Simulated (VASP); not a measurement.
# Cr (P6_3/mmc) in VASP: a series of runs

Cr is run at these levels: r2SCAN; tasks: single point.

Program: VASP 6.6.1. These are calculated values, not measurements. Logs are shortened: lines on timing, memory, paths and dates and some standing lists are left out, and cuts for length are marked.

## Step 1: The cell of the first run

The structure is hexagonal, space group P6_3/mmc (No. 194). Conventional cell: a = 2.554 Å, b = 2.554 Å, c = 4.634 Å, α = 90.00°, β = 90.00°, γ = 120.00°. Within 3.4 Å of Cr (site symmetry -6m2) lie 12 Cr at 2.55 to 2.75 Å.

## Step 2: Single point, r2SCAN (volume scaled by 1.12)

Input file POSCAR:

```
Cr
1.0
    2.5542831413      0.0000000000      0.0000000000
   -1.2771415707      2.2120740888      0.0000000000
    0.0000000000      0.0000000000      4.6338720903
Cr
2
Direct
    0.3333333333      0.6666666667      0.2500000000
    0.6666666667      0.3333333333      0.7500000000
```

Input file INCAR.step1:

```
  ALGO = Normal
  EDIFF = 1E-5
  ENCUT = 550
  GGA = PE
  GGA_COMPAT = False
  ISMEAR = -1
  LASPH = True
  LCHARG = False
  LREAL = False
  LWAVE = True
  NBANDS = 19
  NELM = 120
  PREC = Accurate
  SIGMA = 0.1
```

Input file INCAR.step2:

```
  ALGO = Normal
  EDIFF = 1E-6
  ENCUT = 550
  GGA_COMPAT = False
  ISIF = 2
  ISMEAR = -1
  ISTART = 1
  LASPH = True
  LCHARG = False
  LMIXTAU = True
  LREAL = False
  LWAVE = False
  METAGGA = R2SCAN
  NBANDS = 19
  NELM = 120
  PREC = Accurate
  SIGMA = 0.1
```

Input file KPOINTS:

```
k-points
0
Gamma
  16 16 8
```

Potentials or basis: VASP PAW PBE potentials, release 64 (Cr_pv).

Started as:

```
$ cat potpaw_PBE.64/Cr_pv/POTCAR > POTCAR
$ cp INCAR.step1 INCAR
$ mpirun -np 1 vasp_std > vasp.out
$ cp INCAR.step2 INCAR
$ mpirun -np 1 vasp_std > vasp.out
```

OUTCAR:

```text
EDIFF = 1E-6
   ENCUT = 550
   ISIF = 2
   ISMEAR = -1
   ISTART = 1
   LASPH = True
   LREAL = False
   METAGGA = R2SCAN
   NELM = 120
   PREC = Accurate

 ion  position               nearest neighbor table
   1  0.333  0.667  0.250-   2 2.75   2 2.75   2 2.75   2 2.75   2 2.75   2 2.75
   2  0.667  0.333  0.750-   1 2.75   1 2.75   1 2.75   1 2.75   1 2.75   1 2.75

  LATTYP: Found a hexagonal cell.
 ALAT       =     2.5542831413
 C/A-ratio  =     1.8141575675

  Lattice vectors:

 A1 = (   2.5542831413,   0.0000000000,   0.0000000000)
 A2 = (  -1.2771415707,   2.2120740888,   0.0000000000)
 A3 = (   0.0000000000,   0.0000000000,   4.6338720903)

Analysis of symmetry for initial positions (statically):
=====================================================================
 Subroutine PRICEL returns:
 Original cell was already a primitive cell.

 Routine SETGRP: Setting up the symmetry group for a
 hexagonal supercell.

 Subroutine GETGRP returns: Found 24 space group operations
 (whereof 12 operations were pure point group operations)
 out of a pool of 24 trial point group operations.

The static configuration has the point symmetry D_3d.
 The point group associated with its full space group is D_6h.

Analysis of symmetry for dynamics (positions and initial velocities):
=====================================================================
 Subroutine PRICEL returns:
 Original cell was already a primitive cell.

 Routine SETGRP: Setting up the symmetry group for a
 hexagonal supercell.

 Subroutine GETGRP returns: Found 24 space group operations
 (whereof 12 operations were pure point group operations)
 out of a pool of 24 trial point group operations.

The dynamic configuration has the point symmetry D_3d.
 The point group associated with its full space group is D_6h.

 Subroutine INISYM returns: Found 24 space group operations
 (whereof 12 operations are pure point group operations),
 and found     1 'primitive' translations

----------------------------------------------------------------------------------------

                                     Primitive cell

  volume of cell :      26.1826

  direct lattice vectors                    reciprocal lattice vectors
     2.554283141  0.000000000  0.000000000     0.391499276  0.226032212  0.000000000
    -1.277141571  2.212074089  0.000000000     0.000000000  0.452064425  0.000000000
     0.000000000  0.000000000  4.633872090     0.000000000  0.000000000  0.215802245

  length of vectors
     2.554283141  2.554283141  4.633872090     0.452064425  0.452064425  0.215802245

  position of ions in fractional coordinates (direct lattice)
     0.333333333  0.666666667  0.250000000
     0.666666667  0.333333333  0.750000000

  ion indices of the primitive-cell ions
   primitive index   ion index
                 1           1
                 2           2

----------------------------------------------------------------------------------------

 KPOINTS: k-points

Automatic generation of k-mesh.
 Grid dimensions read from file:
 generate k-points for:   16   16    8

 Generating k-lattice:

  Cartesian coordinates                     Fractional coordinates (reciprocal lattice)
     0.024468705  0.014127013  0.000000000     0.062500000  0.000000000  0.000000000
     0.000000000  0.028254027  0.000000000     0.000000000  0.062500000  0.000000000
     0.000000000  0.000000000  0.026975281     0.000000000  0.000000000  0.125000000

  Length of vectors
     0.028254027  0.028254027  0.026975281

  Shift w.r.t. Gamma in fractional coordinates (k-lattice)
     0.000000000  0.000000000  0.000000000

 Subroutine IBZKPT returns following result:
 ===========================================

 Found    150 irreducible k-points:

 Following reciprocal coordinates:
            Coordinates               Weight
  0.000000  0.000000  0.000000      1.000000
  0.062500  0.000000  0.000000      6.000000
  0.125000  0.000000  0.000000      6.000000
  0.187500  0.000000  0.000000      6.000000
  0.250000  0.000000  0.000000      6.000000
  0.312500  0.000000  0.000000      6.000000
[... 16 lines left out ...]
  0.187500  0.187500  0.000000      6.000000
  0.250000  0.187500  0.000000     12.000000
 [... further k-points ...]
   k-points           NKPTS =    150   k-points in BZ     NKDIM =    150   number of bands    NBANDS=     19
   number of dos      NEDOS =    301   number of ions     NIONS =      2
   total plane-waves  NPLWV =  14400
   dimension x,y,z NGX =    20 NGY =   20 NGZ =   36
   dimension x,y,z NGXF=    40 NGYF=   40 NGZF=   72
   ions per type =               2
   NGX,Y,Z   is equivalent  to a cutoff of  13.02, 13.02, 12.92 a.u.
   NGXF,Y,Z  is equivalent  to a cutoff of  26.03, 26.03, 25.83 a.u.
 SYSTEM =  unknown system
   PREC   = accura    normal or accurate (medium, high low for compatibility)
   ISTART =      1    job   : 0-new  1-cont  2-samecut
   ICHARG =      0    charge: 1-file 2-atom 10-const
[... 89 lines left out ...]
      3     -35.1939      2.00000
      4     -35.1505      2.00000
      5     -35.1197      2.00000
      6     -35.0679      2.00000
[... 11 lines left out ...]
     18      12.3012      0.00000
     19      12.3725      0.00000

 k-point     4 :       0.1875    0.0000    0.0000
  band No.  band energies     occupation
      1     -35.6777      2.00000
      2     -35.3056      2.00000
      3     -35.2673      2.00000
      4     -35.2611      2.00000
      5     -35.1485      2.00000
      6     -35.0898      2.00000
[... 11 lines left out ...]
     18      12.2990      0.00000
     19      12.3950      0.00000

 k-point     5 :       0.2500    0.0000    0.0000
  band No.  band energies     occupation
      1     -35.6319      2.00000
      2     -35.4373      2.00000
      3     -35.3888      2.00000
      4     -35.2743      2.00000
      5     -35.1820      2.00000
      6     -35.1159      2.00000
[... 11 lines left out ...]
     18      12.2967      0.00000
     19      12.3926      0.00000

 k-point     6 :       0.3125    0.0000    0.0000
  band No.  band energies     occupation
      1     -35.5816      2.00000
      2     -35.5685      2.00000
      3     -35.5140      2.00000
      4     -35.2856      2.00000
      5     -35.2149      2.00000
      6     -35.1424      2.00000
[... 11 lines left out ...]
     18      12.2965      0.00000
     19      12.3895      0.00000

 k-point     7 :       0.3750    0.0000    0.0000
  band No.  band energies     occupation
      1     -35.6790      2.00000
      2     -35.6184      2.00000
      3     -35.5328      2.00000
      4     -35.3013      2.00000
      5     -35.2426      2.00000
      6     -35.1649      2.00000
[... 11 lines left out ...]
     18      12.3010      0.00000
     19      12.3872      0.00000

 k-point     8 :       0.4375    0.0000    0.0000
  band No.  band energies     occupation
      1     -35.7525      2.00000
      2     -35.6874      2.00000
      3     -35.4940      2.00000
      4     -35.3179      2.00000
      5     -35.2609      2.00000
      6     -35.1800      2.00000
[... 256 lines left out ...]
 k-point    20 :       0.3125    0.1250    0.0000
  band No.  band energies     occupation
      1     -35.6602      2.00000
      2     -35.6080      2.00000
      3     -35.5179      2.00000
      4     -35.3068      2.00000
      5     -35.2930      2.00000
      6     -35.2229      2.00000
[... 11 lines left out ...]
     18      12.3064      0.00000
     19      12.4676      0.00000

 k-point    21 :       0.3750    0.1250    0.0000
  band No.  band energies     occupation
      1     -35.7233      2.00000
      2     -35.6614      2.00000
      3     -35.4794      2.00000
      4     -35.3248      2.00000
      5     -35.3196      2.00000
      6     -35.2431      2.00000
[... 11 lines left out ...]
     18      12.3106      0.00000
     19      13.0146      0.00000

 k-point    22 :       0.4375    0.1250    0.0000
  band No.  band energies     occupation
      1     -35.7454      2.00000
      2     -35.6800      2.00000
      3     -35.4631      2.00000
      4     -35.3339      2.00000
      5     -35.3290      2.00000
      6     -35.2502      2.00000
[... 11 lines left out ...]
     18      12.3075      0.00000
     19      13.5489      0.00000

 k-point    23 :       0.1875    0.1875    0.0000
  band No.  band energies     occupation
      1     -35.5695      2.00000
      2     -35.5276      2.00000
      3     -35.5208      2.00000
      4     -35.2887      2.00000
      5     -35.2578      2.00000
      6     -35.2092      2.00000
[... 11 lines left out ...]
     18      12.2999      0.00000
     19      12.4025      0.00000

 k-point    24 :       0.2500    0.1875    0.0000
  band No.  band energies     occupation
      1     -35.6090      2.00000
      2     -35.5804      2.00000
      3     -35.5233      2.00000
      4     -35.3140      2.00000
      5     -35.3043      2.00000
      6     -35.2593      2.00000
[... 11 lines left out ...]
     18      12.3065      0.00000
     19      12.5087      0.00000

 [... further k-points ...]

------------------------ aborting loop because EDIFF is reached ----------------------------------------

  FORCE on cell =-STRESS in cart. coord.  units (eV):
  Direction    XX          YY          ZZ          XY          YZ          ZX
  --------------------------------------------------------------------------------------
  -------------------------------------------------------------------------------------
  Total       -3.8245337     -3.8245337     -3.2644578      0.0000000      0.0000000      0.0000000
  in kB     -234.0325830   -234.0325830   -199.7601694      0.0000000      0.0000000      0.0000000
  external PRESSURE =    -222.6084451 kB  Pullay stress =       0.0000000 kB

 VOLUME and BASIS-vectors are now :
 -----------------------------------------------------------------------------
  energy-cutoff  :      550.00
  volume of cell :       26.18
      direct lattice vectors                 reciprocal lattice vectors
     2.554283141  0.000000000  0.000000000     0.391499276  0.226032212  0.000000000
    -1.277141571  2.212074089  0.000000000     0.000000000  0.452064425  0.000000000
     0.000000000  0.000000000  4.633872090     0.000000000  0.000000000  0.215802245

 POSITION                                       TOTAL-FORCE (eV/Angst)
 -----------------------------------------------------------------------------------
     -0.00000      1.47472      1.15847        -0.000000      0.000000      0.000000
      1.27714      0.73736      3.47540         0.000000     -0.000000      0.000000
 -----------------------------------------------------------------------------------
    total drift:                               -0.000000      0.000000     -0.000000

  FREE ENERGIE OF THE ION-ELECTRON SYSTEM (eV)
  ---------------------------------------------------
  free  energy   TOTEN  =       -28.5156639686 eV

  energy  without entropy=      -28.4205169042  energy(sigma->0) =      -28.46809044
```

It took 8.2 min on 1 thread of Intel Xeon 8259CL, shared host; peak memory 0.2 GiB.

Results:

```
Free energy            : -28.5157 eV
Pressure               : -22.3 GPa
Band gap on the k mesh : zero (band 12 reaches 10.12 eV, above the bottom of band 13 at 8.86 eV)
```

Caveat: the PAW data sets were made with another functional, which shifts forces and pressure a little; the run has no spin polarisation. Spin polarisation is off, so any magnetic state and its effect on volume and gap are missing.

## Step 3: Single point, r2SCAN, collinear spin, antiferromagnetic start (volume scaled by 0.88)

Input file POSCAR:

```
Cr
1.0
    2.8121267871      0.0000000000      0.0000000000
   -1.4060633935      2.4353732363      0.0000000000
    0.0000000000      0.0000000000      3.8206367644
Cr
2
Direct
    0.3333333333      0.6666666667      0.2500000000
    0.6666666667      0.3333333333      0.7500000000
```

Input file INCAR.step1:

```
SYSTEM = Cr
ALGO     = Normal         ! electronic algorithm
EDIFF    = 1E-4           ! SCF threshold, eV
ENCUT    = 520            ! plane-wave cutoff, eV
GGA      = PE             ! functional
ISMEAR   = -1             ! smearing method
ISPIN    = 2              ! spin polarisation
LASPH    = .TRUE.         ! aspherical terms in the spheres
LCHARG   = .FALSE.        ! write CHGCAR
LMAXMIX  = 4              ! l up to which the mixer works
LREAL    = .FALSE.        ! projectors in reciprocal space
LWAVE    = .TRUE.         ! write WAVECAR
MAGMOM   = 3.096 -3.096   ! initial moments
NBANDS   = 23             ! bands
NELM     = 150            ! most SCF steps
PREC     = Accurate       ! precision mode
SIGMA    = 0.05           ! smearing width, eV
```

Input file INCAR.step2:

```
SYSTEM = Cr
ALGO     = Normal         ! electronic algorithm
EDIFF    = 1E-6           ! SCF threshold, eV
ENCUT    = 520            ! plane-wave cutoff, eV
ISIF     = 2              ! what is computed and relaxed
ISMEAR   = -1             ! smearing method
ISPIN    = 2              ! spin polarisation
ISTART   = 1            
LASPH    = .TRUE.         ! aspherical terms in the spheres
LCHARG   = .FALSE.        ! write CHGCAR
LMAXMIX  = 4              ! l up to which the mixer works
LMIXTAU  = .TRUE.       
LORBIT   = 11             ! projections on sites
LREAL    = .FALSE.        ! projectors in reciprocal space
LWAVE    = .FALSE.        ! write WAVECAR
MAGMOM   = 3.096 -3.096   ! initial moments
METAGGA  = R2SCAN         ! meta-GGA
NBANDS   = 23             ! bands
NELM     = 150            ! most SCF steps
PREC     = Accurate       ! precision mode
SIGMA    = 0.05           ! smearing width, eV
```

Input file KPOINTS:

```
k-points
0
G
  14 14 9
  0 0 0
```

Potentials or basis: VASP PAW PBE potentials, release 64 (Cr_pv).

Started as:

```
$ cat potpaw_PBE.64/Cr_pv/POTCAR > POTCAR
$ cp INCAR.step1 INCAR
$ mpirun -np 1 vasp_std > vasp.out
$ cp INCAR.step2 INCAR
$ mpirun -np 1 vasp_std > vasp.out
```

It took 15 min on 1 thread of Oxide Virtual Turin-like, shared host; peak memory 0.2 GiB.

Results (log left out):

```yaml
Free_energy: -29.0544 eV
Pressure: 10.7 GPa
Band_gap_on_the_k_mesh: zero (filled and empty bands overlap)
Net_moment: 0.00 μB per cell
Site_moments: Cr +2.78, -2.78 μB
Valence_electrons_inside_the_program's_atomic_spheres: Cr 11.13
```

Stress tensor (GPa, compression positive):
```
 9.44  0.00  0.00
 0.00  9.44  0.00
 0.00  0.00 13.36
```

Levels at points of the mesh, in eV from the Fermi level:
Spin up:
| k point | band 10 | band 11 | band 12 | band 13 | band 14 | band 15 |
| --- | --- | --- | --- | --- | --- | --- |
| (0.00, 0.00, 0.00) | -1.79 | -1.15 | -1.15 | 1.11 | 1.23 | 1.45 |
| (0.50, 0.00, 0.00) | -2.25 | -1.99 | 0.24 | 0.64 | 1.12 | 1.25 |
Spin down:
| k point | band 9 | band 10 | band 11 | band 12 | band 13 | band 14 | band 15 | band 16 |
| --- | --- | --- | --- | --- | --- | --- | --- | --- |
| (0.00, 0.00, 0.00) | -1.79 | -1.79 | -1.15 | -1.15 | 1.11 | 1.23 | 1.45 | 1.45 |
| (0.50, 0.00, 0.00) | -3.44 | -2.25 | -1.99 | 0.24 | 0.64 | 1.12 | 1.25 | 2.94 |

Caveat: the PAW data sets were made with another functional, which shifts forces and pressure a little.

## Step 4: Single point, r2SCAN, collinear spin, antiferromagnetic start (volume scaled by 0.92)

Input file POSCAR:

```
Cr
1.0
    2.8541050175      0.0000000000      0.0000000000
   -1.4270525088      2.4717274502      0.0000000000
    0.0000000000      0.0000000000      3.8776696021
Cr
2
Direct
    0.3333333333      0.6666666667      0.2500000000
    0.6666666667      0.3333333333      0.7500000000
```

INCAR.step1 is that of step 3.

Changes to INCAR.step2 since step 3:

```diff
@@ -2,3 +2,3 @@
 ALGO     = Normal         ! electronic algorithm
-EDIFF    = 1E-6           ! SCF threshold, eV
+EDIFF    = 1E-7           ! SCF threshold, eV
 ENCUT    = 520            ! plane-wave cutoff, eV
@@ -9,3 +9,4 @@
 LASPH    = .TRUE.         ! aspherical terms in the spheres
-LCHARG   = .FALSE.        ! write CHGCAR
+LCHARG   = .TRUE.         ! write CHGCAR
+LELF     = .TRUE.         ! ELF
 LMAXMIX  = 4              ! l up to which the mixer works
@@ -14,2 +15,3 @@
 LREAL    = .FALSE.        ! projectors in reciprocal space
+LVHAR    = .TRUE.       
 LWAVE    = .FALSE.        ! write WAVECAR
```

KPOINTS is that of step 3.

Started as:

```
$ cat potpaw_PBE.64/Cr_pv/POTCAR > POTCAR
$ cp INCAR.step1 INCAR
$ mpirun -np 1 vasp_std > vasp.out
$ cp INCAR.step2 INCAR
$ mpirun -np 1 vasp_std > vasp.out
```

Wall time 17 min (1 thread of Oxide Virtual Turin-like, shared host); peak memory 0.2 GiB.

Results (log left out):

```yaml
Free_energy: -29.1185 eV
Pressure: 6.6 GPa
Band_gap_on_the_k_mesh: zero (filled and empty bands overlap)
Net_moment: 0.00 μB per cell
Site_moments: Cr +2.96, -2.96 μB
Valence_electrons_inside_the_program's_atomic_spheres: Cr 11.04
```

Stress tensor (GPa, compression positive):
```
5.99 0.00 0.00
0.00 5.99 0.00
0.00 0.00 7.84
```

Levels at points of the mesh, in eV from the Fermi level:
Spin up:
| k point | band 8 | band 9 | band 10 | band 11 | band 12 | band 13 | band 14 | band 15 | band 16 | band 17 |
| --- | --- | --- | --- | --- | --- | --- | --- | --- | --- | --- |
| (0.00, 0.00, 0.00) | -4.13 | -1.77 | -1.77 | -1.16 | -1.16 | 1.18 | 1.27 | 1.68 | 1.68 | 2.03 |
| (0.50, 0.00, 0.00) | -3.53 | -3.30 | -2.20 | -1.92 | 0.13 | 0.76 | 1.15 | 1.33 | 2.76 | 3.59 |
Spin down:
| k point | band 9 | band 10 | band 11 | band 12 | band 13 | band 14 | band 15 | band 16 |
| --- | --- | --- | --- | --- | --- | --- | --- | --- |
| (0.00, 0.00, 0.00) | -1.77 | -1.77 | -1.16 | -1.16 | 1.18 | 1.27 | 1.68 | 1.68 |
| (0.50, 0.00, 0.00) | -3.30 | -2.20 | -1.92 | 0.13 | 0.76 | 1.15 | 1.33 | 2.76 |

Caveat: the PAW data sets were made with another functional, which shifts forces and pressure a little.

## Step 5: Summary

| spin | cell | k mesh | cutoff (eV) | smearing | gap on the mesh (eV) | pressure (GPa) | moment (μB) |
| --- | --- | --- | --- | --- | --- | --- | --- |
| off | a = 2.554, b = 2.554, c = 4.634 Å, angles 90.0, 90.0, 120.0°, 2 atoms | 16 × 16 × 8 | 550 | fermi-dirac 0.1 eV | none | -22.3 | - |
| collinear, antiferromagnetic start | a = 2.812, b = 2.812, c = 3.821 Å, angles 90.0, 90.0, 120.0°, 2 atoms | 14 × 14 × 9 | 520 | fermi-dirac 0.05 eV | none | 10.7 | 0.00 |
| collinear, antiferromagnetic start | a = 2.854, b = 2.854, c = 3.878 Å, angles 90.0, 90.0, 120.0°, 2 atoms | 14 × 14 × 9 | 520 | fermi-dirac 0.05 eV | none | 6.6 | 0.00 |

Alike in all rows: task single point; level r2SCAN; potentials or basis VASP PAW PBE potentials, release 64 (Cr_pv).

Caveats: the PAW data sets were made with another functional, which shifts forces and pressure a little.

Total energies depend on the potentials used, so only differences within one code and one set of settings carry meaning.
